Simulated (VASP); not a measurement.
# ZnB2S2 in VASP: single point with PBE

Aim: the single point of ZnB2S2 with PBE.

Everything below comes from runs of VASP 6.6.1. Logs are shortened: lines on timing, memory, paths and dates and some standing lists are left out, and cuts for length are marked.

## (1) The cell of the first run

The cell holds a sheet with vacuum, 5 atoms: a = 3.618 Å, b = 3.618 Å, c = 31.787 Å, α = 90.00°, β = 90.00°, γ = 120.00°.

## (2) Single point, PBE

POSCAR reads:

```
ZnB2S2
1.0
    3.6177280150      0.0000000000      0.0000000000
   -1.8088640075      3.1330443650      0.0000000000
    0.0000000000      0.0000000000     31.7866314930
Zn B S
1 2 2
Direct
    0.0000000000      0.0000000000      0.2473516866
    0.3333333333      0.6666666667      0.2249146402
    0.6666666667      0.3333333333      0.2249146402
    0.3333333333      0.6666666667      0.3572722942
    0.6666666667      0.3333333333      0.3572722942
```

INCAR.step1 reads:

```
PREC     = Accurate       # precision mode
ENCUT    = 520            # plane-wave cutoff, eV
EDIFF    = 1E-7           # SCF threshold, eV
ISMEAR   = 0              # smearing method
SIGMA    = 0.1            # smearing width, eV
LREAL    = False          # projectors in reciprocal space
LASPH    = True           # aspherical terms in the spheres
NELM     = 100            # most SCF steps
ALGO     = Normal         # electronic algorithm
ISIF     = 2              # what is computed and relaxed
LWAVE    = False          # write WAVECAR
LCHARG   = True           # write CHGCAR
LDIPOL   = True         
IDIPOL   = 3            
DIPOL    = 0.5 0.5 0.282
GGA      = PE             # functional
NBANDS   = 23             # bands
```

KPOINTS.step1 reads:

```
Automatic mesh
0
Gamma
  12 12 1
```

INCAR.step2 reads:

```
PREC     = Accurate       # precision mode
ENCUT    = 520            # plane-wave cutoff, eV
EDIFF    = 1E-7           # SCF threshold, eV
ISMEAR   = -5             # smearing method
SIGMA    = 0.1            # smearing width, eV
LREAL    = False          # projectors in reciprocal space
LASPH    = True           # aspherical terms in the spheres
NELM     = 100            # most SCF steps
ALGO     = Normal         # electronic algorithm
ISIF     = 2              # what is computed and relaxed
LWAVE    = False          # write WAVECAR
LCHARG   = False          # write CHGCAR
LDIPOL   = True         
IDIPOL   = 3            
DIPOL    = 0.5 0.5 0.282
GGA      = PE             # functional
LORBIT   = 11             # projections on sites
NEDOS    = 2001           # points of the DOS
ICHARG   = 11             # starting density
```

KPOINTS.step2 reads:

```
Automatic mesh
0
Gamma
  18 18 1
```

Potentials or basis: VASP PAW PBE potentials, release 64 (Zn, B, S).

Started as:

```sh
> cat potpaw_PBE.64/Zn/POTCAR potpaw_PBE.64/B/POTCAR potpaw_PBE.64/S/POTCAR > POTCAR
> cp INCAR.step1 INCAR
> cp KPOINTS.step1 KPOINTS
> mpirun -np 1 vasp_std > vasp.out
> cp INCAR.step2 INCAR
> cp KPOINTS.step2 KPOINTS
> mpirun -np 1 vasp_std > vasp.out
```

OUTCAR:

```text
PREC = Accurate
   ENCUT = 520
   EDIFF = 1E-7
   ISMEAR = -5
   LREAL = False
   LASPH = True
   NELM = 100
   ISIF = 2
   GGA = PE
   LORBIT = 11
   ICHARG = 11

 ion  position               nearest neighbor table
   1  0.000  0.000  0.247-   2 2.21   3 2.21   3 2.21   2 2.21   3 2.21   2 2.21
   2  0.333  0.667  0.225-   3 2.09   3 2.09   3 2.09   1 2.21   1 2.21   1 2.21
   3  0.667  0.333  0.225-   2 2.09   2 2.09   2 2.09   1 2.21   1 2.21   1 2.21
   4  0.333  0.667  0.357-   5 2.09   5 2.09   5 2.09
   5  0.667  0.333  0.357-   4 2.09   4 2.09   4 2.09

  LATTYP: Found a hexagonal cell.
 ALAT       =     3.6177280150
 C/A-ratio  =     8.7863519207

  Lattice vectors:

 A1 = (   3.6177280150,   0.0000000000,   0.0000000000)
 A2 = (  -1.8088640075,   3.1330443650,   0.0000000000)
 A3 = (   0.0000000000,   0.0000000000,  31.7866314930)

Analysis of symmetry for initial positions (statically):
=====================================================================
 Subroutine PRICEL returns:
 Original cell was already a primitive cell.

 Routine SETGRP: Setting up the symmetry group for a
 hexagonal supercell.

 Subroutine GETGRP returns: Found 12 space group operations
 (whereof 12 operations were pure point group operations)
 out of a pool of 24 trial point group operations.

The static configuration has the point symmetry C_6v.

Analysis of symmetry for dynamics (positions and initial velocities):
=====================================================================
 Subroutine PRICEL returns:
 Original cell was already a primitive cell.

 Routine SETGRP: Setting up the symmetry group for a
 hexagonal supercell.

 Subroutine GETGRP returns: Found 12 space group operations
 (whereof 12 operations were pure point group operations)
 out of a pool of 24 trial point group operations.

The dynamic configuration has the point symmetry C_6v.

 Subroutine INISYM returns: Found 12 space group operations
 (whereof 12 operations are pure point group operations),
 and found     1 'primitive' translations

----------------------------------------------------------------------------------------

                                     Primitive cell

  volume of cell :     360.2857

  direct lattice vectors                    reciprocal lattice vectors
     3.617728015  0.000000000  0.000000000     0.276416579  0.159589186  0.000000000
    -1.808864007  3.133044365  0.000000000     0.000000000  0.319178372  0.000000000
     0.000000000  0.000000000 31.786631493     0.000000000  0.000000000  0.031459766

  length of vectors
     3.617728015  3.617728015 31.786631493     0.319178372  0.319178372  0.031459766

  position of ions in fractional coordinates (direct lattice)
     0.000000000  0.000000000  0.247351687
     0.333333333  0.666666667  0.224914640
     0.666666667  0.333333333  0.224914640
     0.333333333  0.666666667  0.357272294
     0.666666667  0.333333333  0.357272294

  ion indices of the primitive-cell ions
   primitive index   ion index
                 1           1
                 2           2
                 3           3
                 4           4
                 5           5

----------------------------------------------------------------------------------------

 KPOINTS: Automatic mesh

Automatic generation of k-mesh.
 Grid dimensions read from file:
 generate k-points for:   18   18    1

 Generating k-lattice:

  Cartesian coordinates                     Fractional coordinates (reciprocal lattice)
     0.015356477  0.008866066  0.000000000     0.055555556 -0.000000000  0.000000000
     0.000000000  0.017732132  0.000000000     0.000000000  0.055555556  0.000000000
     0.000000000  0.000000000  0.031459766     0.000000000  0.000000000  1.000000000

  Length of vectors
     0.017732132  0.017732132  0.031459766

  Shift w.r.t. Gamma in fractional coordinates (k-lattice)
     0.000000000  0.000000000  0.000000000

 TETIRR: Found    169 inequivalent tetrahedra from     1944

 Subroutine IBZKPT returns following result:
 ===========================================

 Found     37 irreducible k-points:

 Following reciprocal coordinates:
            Coordinates               Weight
  0.000000  0.000000  0.000000      1.000000
  0.055556 -0.000000  0.000000      6.000000
  0.111111 -0.000000  0.000000      6.000000
  0.166667 -0.000000  0.000000      6.000000
  0.222222 -0.000000  0.000000      6.000000
  0.277778 -0.000000  0.000000      6.000000
[... 16 lines left out ...]
  0.333333  0.111111  0.000000     12.000000
  0.388889  0.111111  0.000000     12.000000
 [... further k-points ...]
   k-points           NKPTS =     37   k-points in BZ     NKDIM =     37   number of bands    NBANDS=     19
   number of dos      NEDOS =   2001   number of ions     NIONS =      5
   total plane-waves  NPLWV = 188160
   dimension x,y,z NGX =    28 NGY =   28 NGZ =  240
   dimension x,y,z NGXF=    56 NGYF=   56 NGZF=  480
   ions per type =               1   2   2
   NGX,Y,Z   is equivalent  to a cutoff of  12.87, 12.87, 12.55 a.u.
   NGXF,Y,Z  is equivalent  to a cutoff of  25.73, 25.73, 25.10 a.u.
 SYSTEM =  unknown system
   PREC   = accura    normal or accurate (medium, high low for compatibility)
   ISTART =      0    job   : 0-new  1-cont  2-samecut
   ICHARG =     11    charge: 1-file 2-atom 10-const
   ISPIN  =      1    spin polarized calculation?
   LNONCOLLINEAR =      F non collinear calculations
   LSORBIT =      F    spin-orbit coupling
   LASPH  =      T    aspherical Exc in radial PAW
   ENCUT  =  520.0 eV  38.22 Ry    6.18 a.u.   6.73  6.73 59.10*2*pi/ulx,y,z
   NELM   =    100;   NELMIN=  2; NELMDL=  0     # of ELM steps
   EDIFF  = 0.1E-06   stopping-criterion for ELM
   LREAL  =      F    real-space projection
   EDIFFG = 0.1E-05   stopping-criterion for IOM
   NSW    =      0    number of steps for IOM
   IBRION =     -1    ionic relax: 0-MD 1-quasi-New 2-CG
   NFREE  =      0    steps in history (QN), initial steepest desc. (CG)
   ISIF   =      2    stress and relaxation
   ISYM   =      2    0-nonsym 1-usesym 2-fastsym
   POTIM  = 0.5000    time-step for ionic-motion
   TEBEG  =    0.0;   TEEND  =   0.0 temperature during run
   PSTRESS=    0.0 pullay stress
   NELECT =      30.0000    total number of electrons
   NUPDOWN=      -1.0000    fix difference up-down
   EMIN   =  10.00;   EMAX   =-10.00  energy-range for DOS
   EFERMI =   0.00;   METHOD = LEGACY
   ISMEAR =    -5;   SIGMA  =   0.10  broadening in eV -4-tet -1-fermi 0-gaus
   EFERMI_NEDOS =   21; number of points for ismear=-14 and -15
   IALGO  =     38    algorithm
   IMIX   =      4    mixing-type and parameters
     AMIX     =   0.40;   BMIX     =  1.00
     AMIX_MAG =   1.60;   BMIX_MAG =  1.00
  volume/ion in A,a.u.               =      72.06       486.27
  Fermi-wavevector in a.u.,A,eV,Ry     =   0.714880  1.350927  6.953297  0.511053
  Thomas-Fermi vector in A             =   1.802895
   LORBIT       =     11    0 simple, 1 ext, 2 COOP (PROOUT), +10 PAW based schemes
   GGA     = PE    functional components
   LHFCALC =     F    Hartree Fock is set to
   AEXX    =    0.0000 exact exchange contribution
   IVDW    =     0    specifies the selected vdW correction
   LEPSILON=     F    determine dielectric tensor
   LRPA    =     F    only Hartree local field effects (RPA)
 non-spin polarized calculation
 Fermi weights with tetrahedron method with Bloechl corrections
  energy-cutoff  :      520.00
  volume of cell :      360.29
 maximum number of plane-waves:      9745
 NGX is ok and might be reduce to    28

 number of electron      30.0000000 magnetization

 dipolmoment           0.000000      0.000000     -0.048210 electrons x Angstroem

 Free energy of the ion-electron system (eV)
  ---------------------------------------------------
  ext. energy  EPLUGINS =         0.00000000
  ---------------------------------------------------
  free energy    TOTEN  =       -17.07178858 eV

  energy without entropy =      -17.07178858  energy(sigma->0) =      -17.07178858

 E-fermi :  -2.9242     XC(G=0):  -2.5378

 val. band max:       -2.9774874261   @ k =   0.3889   0.2222   0.0000
 cond. band min:      -2.9432087242   @ k =   0.1111  -0.0000   0.0000
 fundamental gap:      0.0342787019
 Fermi energy:        -2.9242073961

 k-point     1 :       0.0000    0.0000    0.0000
  band No.  band energies     occupation
      1     -21.3638      2.00000
      2     -14.5503      2.00000
      3     -11.1776      2.00000
      4     -11.1776      2.00000
      5     -10.7122      2.00000
      6     -10.7122      2.00000
[... 11 lines left out ...]
     18      -0.6934      0.00000
     19      -0.5858      0.00000

 k-point     2 :       0.0556   -0.0000    0.0000
  band No.  band energies     occupation
      1     -21.3271      2.00000
      2     -14.5112      2.00000
      3     -11.1867      2.00000
      4     -11.1685      2.00000
      5     -10.8763      2.00000
      6     -10.7253      2.00000
[... 11 lines left out ...]
     18      -0.7270      0.00000
     19      -0.4043      0.00000

 k-point     3 :       0.1111   -0.0000    0.0000
  band No.  band energies     occupation
      1     -21.2177      2.00000
      2     -14.3943      2.00000
      3     -11.8922      2.00000
      4     -11.2124      2.00000
      5     -11.1419      2.00000
      6     -10.7500      2.00000
[... 434 lines left out ...]
      1     -19.6230      2.00000
      2     -16.3592      2.00000
      3     -12.7190      2.00000
      4     -11.5898      2.00000
      5     -11.3152      2.00000
      6     -10.9090      2.00000
[... 11 lines left out ...]
     18      -0.5427      0.00000
     19       0.8661      0.00000

 k-point    24 :       0.3889    0.1111    0.0000
  band No.  band energies     occupation
      1     -19.2716      2.00000
      2     -16.8882      2.00000
      3     -12.3260      2.00000
      4     -11.7510      2.00000
      5     -11.4145      2.00000
      6     -10.8710      2.00000
[... 11 lines left out ...]
     18      -0.0080      0.00000
     19       0.9199      0.00000

 [... further k-points ...]

------------------------ aborting loop because EDIFF is reached ----------------------------------------

 vacuum level on the upper side and lower side of the slab       (xc-potential included)        -0.390         0.366

  FORCE on cell =-STRESS in cart. coord.  units (eV):
  Direction    XX          YY          ZZ          XY          YZ          ZX
  --------------------------------------------------------------------------------------
  -------------------------------------------------------------------------------------
  Total        0.3035027      0.3035027     -0.2943084      0.0000000     -0.0000000     -0.0000000
  in kB        1.3496657      1.3496657     -1.3087789      0.0000000     -0.0000000     -0.0000000
  external PRESSURE =       0.4635175 kB  Pullay stress =       0.0000000 kB

 VOLUME and BASIS-vectors are now :
 -----------------------------------------------------------------------------
  energy-cutoff  :      520.00
  volume of cell :      360.29
      direct lattice vectors                 reciprocal lattice vectors
     3.617728015  0.000000000  0.000000000     0.276416579  0.159589186  0.000000000
    -1.808864007  3.133044365  0.000000000     0.000000000  0.319178372  0.000000000
     0.000000000  0.000000000 31.786631493     0.000000000  0.000000000  0.031459766

 POSITION                                       TOTAL-FORCE (eV/Angst)
 -----------------------------------------------------------------------------------
      0.00000      0.00000      7.86248        -0.000000     -0.000000      0.016992
     -0.00000      2.08870      7.14928        -0.000000     -0.000000     -0.008242
      1.80886      1.04435      7.14928        -0.000000     -0.000000     -0.008242
     -0.00000      2.08870     11.35648        -0.000000     -0.000000     -0.000255
      1.80886      1.04435     11.35648         0.000000      0.000000     -0.000255
 -----------------------------------------------------------------------------------
    total drift:                               -0.000000     -0.000000      0.003620

  FREE ENERGIE OF THE ION-ELECTRON SYSTEM (eV)
  ---------------------------------------------------
  free  energy   TOTEN  =       -17.0717885762 eV

  energy  without entropy=      -17.0717885762  energy(sigma->0) =      -17.07178858

 vacuum level on the upper side and lower side of the slab         1.613         2.382

 total charge

# of ion       s       p       d       tot
------------------------------------------
    1        0.568   0.538   9.769  10.875
    2        0.619   0.958   0.000   1.577
    3        0.619   0.958   0.000   1.577
    4        1.420   2.230   0.000   3.650
    5        1.420   2.230   0.000   3.650
--------------------------------------------------
tot          4.646   6.915   9.769  21.329
```

It took 4.3 min on 1 thread of Intel Xeon 6975P-C (Granite Rapids), shared host; peak memory 0.59 GiB.

Results:

```
Valence electrons inside the program's atomic spheres : Zn 10.88; B 1.58; S 3.65
```
